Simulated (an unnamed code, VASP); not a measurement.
## One calculation of BaTiO3, two programs

File INCAR:

```
ALGO     = Normal         # electronic algorithm
EDIFF    = 1E-6           # SCF threshold, eV
ENCUT    = 1340           # plane-wave cutoff, eV
GGA      = PE             # functional
GGA_COMPAT= False        
ISIF     = 2              # what is computed and relaxed
ISMEAR   = 0              # smearing method
LASPH    = True           # aspherical terms in the spheres
LCHARG   = False          # write CHGCAR
LREAL    = False          # projectors in reciprocal space
LWAVE    = False          # write WAVECAR
NBANDS   = 28             # bands
NELM     = 120            # most SCF steps
PREC     = Accurate       # precision mode
SIGMA    = 0.01           # smearing width, eV
```

File KPOINTS:

```
k-points
0
Gamma
  6 6 6
```

POSCAR

```
BaTiO3
1.0
    3.9723345428      0.0000000000      0.0000000000
    0.0000000000      3.9723345428      0.0000000000
    0.0000000000      0.0000000000      3.9723345428
Ba Ti O
1 1 3
Direct
    0.5000000000      0.5000000000      0.5000000000
    0.0000000000      0.0000000000      0.0000000000
    0.5000000000      0.0000000000      0.0000000000
    0.0000000000      0.5000000000      0.0000000000
    0.0000000000      0.0000000000      0.5000000000
```

Input for the unnamed code:

```yaml
crystal:
  lattice:
    - [3.972334542809592, 0.0, 0.0]
    - [0.0, 3.972334542809592, 0.0]
    - [0.0, 0.0, 3.972334542809592]
  atoms:
    - { symbol: Ba, position: [0.5, 0.5, 0.5] }
    - { symbol: Ti, position: [0.0, 0.0, 0.0] }
    - { symbol: O, position: [0.5, 0.0, 0.0] }
    - { symbol: O, position: [0.0, 0.5, 0.0] }
    - { symbol: O, position: [0.0, 0.0, 0.5] }
basis:
  ecutwfc: 550.0
kpoints:
  mp_grid:
    grid: [6, 6, 6]
hamiltonian:
  xc: pbe
  pseudopotentials:
    kind: paw
scf:
  occupations:
    method: fixed
output:
  stress: true
```

Alike in both runs: task single point; functional PBE; k mesh 6 × 6 × 6; no spin polarisation.

|  | VASP | unnamed code |
| --- | --- | --- |
| version | VASP 6.6.1 | unnamed code |
| potentials or method | VASP PAW PBE potentials, release 64 (Ba_sv, Ti_sv, O_h), cutoff 1340 eV | plane waves, PAW |
| occupations | gaussian, width 0.01 eV | fixed |
| valence electrons in the cell | 40 | 40 |

VASP gave:

| Property | Result |
| --- | --- |
| pressure (GPa) | 8.0 |

Q: What did the unnamed code give for the same quantities?

A: Pressure (GPa): 6.2.

Spin-orbit coupling is off throughout.
